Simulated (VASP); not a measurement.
# MgBe (P4/nmm) in VASP: relaxation of cell and atoms with PBE

Aim: the relaxation of cell and atoms of MgBe with PBE.

All numbers are computed with VASP 6.6.1; they aren't measurements. Logs are shortened: lines on timing, memory, paths and dates and some standing lists are left out, and cuts for length are marked.

## (1) The cell of the first run

Symmetry: P4/nmm, No. 129, tetragonal system. Conventional cell: a = 3.511 Å, b = 3.511 Å, c = 4.436 Å, α = 90.00°, β = 90.00°, γ = 90.00°. Within 2.7 Å of Mg (site symmetry 4mm) lie 4 Be at 2.04 Å. Be (site symmetry -4m2) has 4 Mg at 2.04 Å and 4 Be at 2.48 Å within 2.7 Å.

## (2) Relaxation of cell and atoms, PBE

INCAR

```
ALGO = Fast
EDIFF = 1E-6
EDIFFG = -0.04
ENCUT = 600
GGA = PE
IBRION = 2
ISIF = 3
ISMEAR = 0
LASPH = T
LCHARG = F
LREAL = F
LWAVE = F
NELM = 60
NSW = 90
PREC = Accurate
SIGMA = 0.1
```

KPOINTS

```
k-points
0
Gamma
  6 6 4
```

POSCAR

```
MgBe
1.0
    3.5105476408      0.0000000000      0.0000000000
    0.0000000000      3.5105476408      0.0000000000
    0.0000000000      0.0000000000      4.4358822092
Mg Be
2 2
Direct
    0.0000000000      0.5000000000      0.2351000000
    0.5000000000      0.0000000000      0.7649000000
    0.0000000000      0.0000000000      0.0000000000
    0.5000000000      0.5000000000      0.0000000000
```

Potentials or basis: VASP PAW PBE potentials, release 64 (Mg, Be).

The run is started by

```console
$ cat potpaw_PBE.64/Mg/POTCAR potpaw_PBE.64/Be/POTCAR > POTCAR
$ mpirun -np 1 vasp_std > vasp.out
```

OUTCAR:

```text
EDIFF = 1E-6
   EDIFFG = -0.04
   ENCUT = 600
   GGA = PE
   IBRION = 2
   ISIF = 3
   ISMEAR = 0
   LASPH = T
   LREAL = F
   NELM = 60
   NSW = 90
   PREC = Accurate

 ion  position               nearest neighbor table
   1  0.000  0.500  0.235-   3 2.04   4 2.04   3 2.04   4 2.04   2 3.24   2 3.24   2 3.24   2 3.24
                             2 3.42   2 3.42   2 3.42   2 3.42
   2  0.500  0.000  0.765-   3 2.04   4 2.04   4 2.04   3 2.04   1 3.24   1 3.24   1 3.24   1 3.24
                             1 3.42   1 3.42   1 3.42   1 3.42
   3  0.000  0.000  0.000-   1 2.04   2 2.04   1 2.04   2 2.04
   4  0.500  0.500  0.000-   1 2.04   2 2.04   2 2.04   1 2.04

  LATTYP: Found a simple tetragonal cell.
 ALAT       =     3.5105476408
 C/A-ratio  =     1.2635869565

  Lattice vectors:

 A1 = (   3.5105476408,   0.0000000000,   0.0000000000)
 A2 = (   0.0000000000,   3.5105476408,   0.0000000000)
 A3 = (   0.0000000000,   0.0000000000,   4.4358822092)

Analysis of symmetry for initial positions (statically):
=====================================================================
 Subroutine PRICEL returns:
 Original cell was already a primitive cell.

 Routine SETGRP: Setting up the symmetry group for a
 simple tetragonal supercell.

 Subroutine GETGRP returns: Found 16 space group operations
 (whereof  8 operations were pure point group operations)
 out of a pool of 16 trial point group operations.

The static configuration has the point symmetry D_2d.
 The point group associated with its full space group is D_4h.

Analysis of symmetry for dynamics (positions and initial velocities):
=====================================================================
 Subroutine PRICEL returns:
 Original cell was already a primitive cell.

 Routine SETGRP: Setting up the symmetry group for a
 simple tetragonal supercell.

 Subroutine GETGRP returns: Found 16 space group operations
 (whereof  8 operations were pure point group operations)
 out of a pool of 16 trial point group operations.

The dynamic configuration has the point symmetry D_2d.
 The point group associated with its full space group is D_4h.

 Subroutine INISYM returns: Found 16 space group operations
 (whereof  8 operations are pure point group operations),
 and found     1 'primitive' translations

----------------------------------------------------------------------------------------

                                     Primitive cell

  volume of cell :      54.6676

  direct lattice vectors                    reciprocal lattice vectors
     3.510547641  0.000000000  0.000000000     0.284855841  0.000000000  0.000000000
     0.000000000  3.510547641  0.000000000     0.000000000  0.284855841  0.000000000
     0.000000000  0.000000000  4.435882209     0.000000000  0.000000000  0.225434300

  length of vectors
     3.510547641  3.510547641  4.435882209     0.284855841  0.284855841  0.225434300

  position of ions in fractional coordinates (direct lattice)
     0.000000000  0.500000000  0.235100000
     0.500000000  0.000000000  0.764900000
     0.000000000  0.000000000  0.000000000
     0.500000000  0.500000000  0.000000000

  ion indices of the primitive-cell ions
   primitive index   ion index
                 1           1
                 2           2
                 3           3
                 4           4

----------------------------------------------------------------------------------------

 KPOINTS: k-points

Automatic generation of k-mesh.
 Grid dimensions read from file:
 generate k-points for:    6    6    4

 Generating k-lattice:

  Cartesian coordinates                     Fractional coordinates (reciprocal lattice)
     0.047475973  0.000000000  0.000000000     0.166666667  0.000000000  0.000000000
     0.000000000  0.047475973  0.000000000     0.000000000  0.166666667  0.000000000
     0.000000000  0.000000000  0.056358575     0.000000000  0.000000000  0.250000000

  Length of vectors
     0.047475973  0.047475973  0.056358575

  Shift w.r.t. Gamma in fractional coordinates (k-lattice)
     0.000000000  0.000000000  0.000000000

 Subroutine IBZKPT returns following result:
 ===========================================

 Found     30 irreducible k-points:

 Following reciprocal coordinates:
            Coordinates               Weight
  0.000000  0.000000  0.000000      1.000000
  0.166667  0.000000  0.000000      4.000000
  0.333333  0.000000  0.000000      4.000000
  0.500000  0.000000  0.000000      2.000000
  0.166667  0.166667  0.000000      4.000000
  0.333333  0.166667  0.000000      8.000000
[... 16 lines left out ...]
  0.333333  0.000000  0.500000      4.000000
  0.500000  0.000000  0.500000      2.000000
 [... further k-points ...]
   k-points           NKPTS =     30   k-points in BZ     NKDIM =     30   number of bands    NBANDS=      8
   number of dos      NEDOS =    301   number of ions     NIONS =      4
   total plane-waves  NPLWV =  28224
   dimension x,y,z NGX =    28 NGY =   28 NGZ =   36
   dimension x,y,z NGXF=    56 NGYF=   56 NGZF=   72
   ions per type =               2   2
   NGX,Y,Z   is equivalent  to a cutoff of  13.26, 13.26, 13.49 a.u.
   NGXF,Y,Z  is equivalent  to a cutoff of  26.52, 26.52, 26.98 a.u.
 SYSTEM =  unknown system
   PREC   = accura    normal or accurate (medium, high low for compatibility)
   ISTART =      0    job   : 0-new  1-cont  2-samecut
   ICHARG =      2    charge: 1-file 2-atom 10-const
   ISPIN  =      1    spin polarized calculation?
   LNONCOLLINEAR =      F non collinear calculations
   LSORBIT =      F    spin-orbit coupling
   LASPH  =      T    aspherical Exc in radial PAW
   ENCUT  =  600.0 eV  44.10 Ry    6.64 a.u.   7.01  7.01  8.86*2*pi/ulx,y,z
   NELM   =     60;   NELMIN=  2; NELMDL= -5     # of ELM steps
   EDIFF  = 0.1E-05   stopping-criterion for ELM
   LREAL  =      F    real-space projection
   EDIFFG = -.4E-01   stopping-criterion for IOM
   NSW    =     90    number of steps for IOM
   IBRION =      2    ionic relax: 0-MD 1-quasi-New 2-CG
   NFREE  =      1    steps in history (QN), initial steepest desc. (CG)
   ISIF   =      3    stress and relaxation
   ISYM   =      2    0-nonsym 1-usesym 2-fastsym
   POTIM  = 0.5000    time-step for ionic-motion
   TEBEG  =    0.0;   TEEND  =   0.0 temperature during run
   PSTRESS=    0.0 pullay stress
   NELECT =       8.0000    total number of electrons
   NUPDOWN=      -1.0000    fix difference up-down
   EMIN   =  10.00;   EMAX   =-10.00  energy-range for DOS
   EFERMI =   0.00;   METHOD = LEGACY
   ISMEAR =     0;   SIGMA  =   0.10  broadening in eV -4-tet -1-fermi 0-gaus
   EFERMI_NEDOS =   21; number of points for ismear=-14 and -15
   IALGO  =     68    algorithm
   IMIX   =      4    mixing-type and parameters
     AMIX     =   0.40;   BMIX     =  1.00
     AMIX_MAG =   1.60;   BMIX_MAG =  1.00
  volume/ion in A,a.u.               =      13.67        92.23
  Fermi-wavevector in a.u.,A,eV,Ry     =   0.862704  1.630273 10.126237  0.744257
  Thomas-Fermi vector in A             =   1.980545
   LORBIT       =      0    0 simple, 1 ext, 2 COOP (PROOUT), +10 PAW based schemes
   GGA     = PE    functional components
   LHFCALC =     F    Hartree Fock is set to
   AEXX    =    0.0000 exact exchange contribution
   IVDW    =     0    specifies the selected vdW correction
   LEPSILON=     F    determine dielectric tensor
   LRPA    =     F    only Hartree local field effects (RPA)
 conjugate gradient relaxation of ions
 non-spin polarized calculation
 RMM-DIIS sequential band-by-band and
 Gauss-broadening in eV      SIGMA  =   0.10
  energy-cutoff  :      600.00
  volume of cell :       54.67
 maximum number of plane-waves:      1852
   NGX = 15   NGY = 15   NGZ = 17

--------------------------------------- Ionic step        1  -------------------------------------------

 number of electron       8.0000000 magnetization

 Free energy of the ion-electron system (eV)
  ---------------------------------------------------
  ext. energy  EPLUGINS =         0.00000000
  ---------------------------------------------------
  free energy    TOTEN  =        -2.98569350 eV

  energy without entropy =       -2.97169519  energy(sigma->0) =       -2.97869435

------------------------ aborting loop because EDIFF is reached ----------------------------------------

  FORCE on cell =-STRESS in cart. coord.  units (eV):
  Direction    XX          YY          ZZ          XY          YZ          ZX
  --------------------------------------------------------------------------------------
  -------------------------------------------------------------------------------------
  Total       15.5255881     15.5255881     10.0089285      0.0000000     -0.0000000      0.0000000
  in kB      455.0183319    455.0183319    293.3380644      0.0000000     -0.0000000      0.0000000
  external PRESSURE =     401.1249094 kB  Pullay stress =       0.0000000 kB
[... 95 lines left out ...]
  FREE ENERGIE OF THE ION-ELECTRON SYSTEM (eV)
  ---------------------------------------------------
  free  energy   TOTEN  =        -7.0302592955 eV

  energy  without entropy=       -7.0243117123  energy(sigma->0) =       -7.02728550

 E-fermi :   3.6998     XC(G=0):  -9.2699

 val. band max:        3.6743015777   @ k =   0.1667   0.0000   0.0000
 cond. band min:       3.7353294362   @ k =   0.3333   0.1667   0.5000
 fundamental gap:      0.0610278585
 Fermi energy:         3.6997910267

 k-point     1 :       0.0000    0.0000    0.0000
  band No.  band energies     occupation
      1      -4.5083      2.00000
      2       1.8911      2.00000
      3       1.8911      2.00000
      4       2.9148      2.00000
      5       5.0352      0.00000
      6       6.3815      0.00000
      7       9.1039      0.00000
      8      10.3808      0.00000
[... 243 lines left out ...]
 k-point    24 :       0.5000    0.0000    0.5000
  band No.  band energies     occupation
      1       0.1891      2.00000
      2       0.1891      2.00000
      3       0.5595      2.00000
      4       0.5595      2.00000
      5       5.8047      0.00000
      6       5.8047      0.00000
      7       7.8871      0.00000
      8       7.8871      0.00000

 [... further k-points ...]

[... ionic steps 4 to 24 ...]

--------------------------------------- Ionic step       25  -------------------------------------------

 number of electron       8.0000000 magnetization

------------------------ aborting loop because EDIFF is reached ----------------------------------------

  FORCE on cell =-STRESS in cart. coord.  units (eV):
  Direction    XX          YY          ZZ          XY          YZ          ZX
  --------------------------------------------------------------------------------------
  -------------------------------------------------------------------------------------
  Total        0.7788561      0.7788561      1.2453945      0.0000000     -0.0000000      0.0000000
  in kB       21.9241940     21.9241940     35.0568867      0.0000000     -0.0000000      0.0000000
  external PRESSURE =      26.3017582 kB  Pullay stress =       0.0000000 kB
[... 61 lines left out ...]
  energy  without entropy=       -8.9887764771  energy(sigma->0) =       -8.99362445

--------------------------------------- Ionic step       27  -------------------------------------------

 number of electron       8.0000000 magnetization

 Free energy of the ion-electron system (eV)
  ---------------------------------------------------
  ext. energy  EPLUGINS =         0.00000000
  ---------------------------------------------------
  free energy    TOTEN  =        -9.00675287 eV

  energy without entropy =       -8.99723192  energy(sigma->0) =       -9.00199240

 E-fermi :   3.9167     XC(G=0):  -9.3309

 val. band max:        3.9039217804   @ k =   0.5000   0.0000   0.2500
 cond. band min:       3.9239047665   @ k =   0.3333   0.0000   0.2500
 fundamental gap:      0.0199829861
 Fermi energy:         3.9166754237

 k-point     1 :       0.0000    0.0000    0.0000
  band No.  band energies     occupation
      1      -4.4785      2.00000
      2       1.2768      2.00000
      3       1.2768      2.00000
      4       1.9737      2.00000
      5       3.8319      1.76920
      6      10.1197      0.00000
      7      10.1669      0.00000
      8      12.7650      0.00000
[... 243 lines left out ...]
 k-point    24 :       0.5000    0.0000    0.5000
  band No.  band energies     occupation
      1       1.0505      2.00000
      2       1.0505      2.00000
      3       1.2182      2.00000
      4       1.2182      2.00000
      5       5.9503      0.00000
      6       5.9503      0.00000
      7       7.7612      0.00000
      8       7.7612      0.00000

 [... further k-points ...]

------------------------ aborting loop because EDIFF is reached ----------------------------------------

  FORCE on cell =-STRESS in cart. coord.  units (eV):
  Direction    XX          YY          ZZ          XY          YZ          ZX
  --------------------------------------------------------------------------------------
  -------------------------------------------------------------------------------------
  Total       -0.0224551     -0.0224551     -0.0454061      0.0000000     -0.0000000      0.0000000
  in kB       -0.6065238     -0.6065238     -1.2264437      0.0000000     -0.0000000      0.0000000
  external PRESSURE =      -0.8131637 kB  Pullay stress =       0.0000000 kB
[... 19 lines left out ...]
  FREE ENERGIE OF THE ION-ELECTRON SYSTEM (eV)
  ---------------------------------------------------
  free  energy   TOTEN  =        -9.0067528671 eV

  energy  without entropy=       -8.9972319249  energy(sigma->0) =       -9.00199240

 reached required accuracy - stopping structural energy minimisation
```

Run time: 2.5 min. Hardware: 1 thread of Intel Xeon 8481C, shared host; peak memory 0.19 GiB.

What came out:

```yaml
Free_energy: -9.0068 eV
Relaxed_volume: 14.83 Å³/atom
Relaxed_cell: a = 4.563 Å, b = 4.563 Å, c = 2.849 Å, α = 90.00°, β = 90.00°, γ = 90.00°
Space_group_after_relaxing_to_0.1_Å: P4/mmm (No. 123)
Energy_gained_by_relaxing: 1505.3 meV/atom
Ionic_steps: 27
Pressure_after_relaxing: -0.1 GPa
Largest_force_after_relaxing: 0.009 eV/Å
Band_gap_on_the_k_mesh: zero (bands 4 and 5 overlap by 1.39 eV)
```

Forces on the atoms (eV/Å):
```
Mg   0.000  0.000 -0.009
Mg   0.000  0.000  0.009
Be   0.000  0.000  0.000
Be   0.000  0.000  0.000
```

The path:
```csv
step,energy change (eV),largest force (eV/Å),pressure (GPa),volume (Å³)
1,0.0000,6.1548,40.11,54.67
2,-4.0243,0.9191,-4.24,86.36
3,-4.0446,1.2329,-2.49,82.44
4,-4.2620,1.1643,-2.46,79.48
5,-4.8376,0.7933,-1.60,70.91
6,-4.3423,1.2514,10.88,55.27
7,-5.0071,0.3943,-0.23,66.47
8,-5.0323,0.0927,1.07,63.87
9,-5.0330,0.1376,0.87,64.21
10,-5.0392,0.0237,-0.49,65.67
11,-5.0392,0.0354,-0.35,65.51
12,-5.0470,0.0595,-0.50,65.55
13,-5.0853,0.1478,-1.00,65.58
14,-5.2473,0.4381,-2.08,65.34
15,-5.7140,0.5427,-2.89,63.56
16,-5.7826,0.2468,7.56,54.10
17,-5.9231,0.4824,-1.55,60.47
18,-5.9566,0.2204,0.64,58.24
19,-5.9826,0.0945,2.12,57.08
20,-5.9656,0.0357,4.39,55.65
21,-5.9898,0.0147,3.45,56.20
22,-5.9912,0.0084,3.33,56.35
23,-5.9912,0.0158,3.30,56.39
24,-5.9940,0.0154,3.13,56.52
25,-6.0015,0.0144,2.63,56.92
26,-6.0128,0.0124,1.68,57.71
27,-6.0211,0.0086,-0.08,59.32
```

Final structure:
```
Mg Be
1.0
     4.56271    0.00000    0.00000
     0.00000    4.56271    0.00000
     0.00000    0.00000    2.84926
Mg Be
2 2
Direct
  0.00000 0.50000 0.50094
  0.50000 0.00000 0.49906
  0.00000 0.00000 0.00000
  0.50000 0.50000 0.00000
```

Levels at points of the mesh, in eV from the Fermi level:
```tsv
k point	band 1	band 2	band 3	band 4	band 5	band 6	band 7	band 8
(0.00, 0.00, 0.00)	-8.40	-2.64	-2.64	-1.94	-0.08	6.20	6.25	8.85
(0.50, 0.00, 0.00)	-6.76	-6.76	-1.01	-1.01	0.13	0.13	6.20	6.20
(0.50, 0.50, 0.00)	-5.19	-5.19	-5.12	-5.12	7.47	7.47	8.66	8.66
(0.00, 0.00, 0.50)	-4.28	-4.26	-0.02	0.41	0.41	2.67	3.21	3.24
(0.50, 0.00, 0.50)	-2.87	-2.87	-2.70	-2.70	2.03	2.03	3.84	3.84
(0.50, 0.50, 0.50)	-2.03	-2.03	-1.89	-1.89	-0.88	-0.88	1.21	1.21
```

Caveat: a cell axis changed by over 15 % at a fixed basis, so the end point is rough.
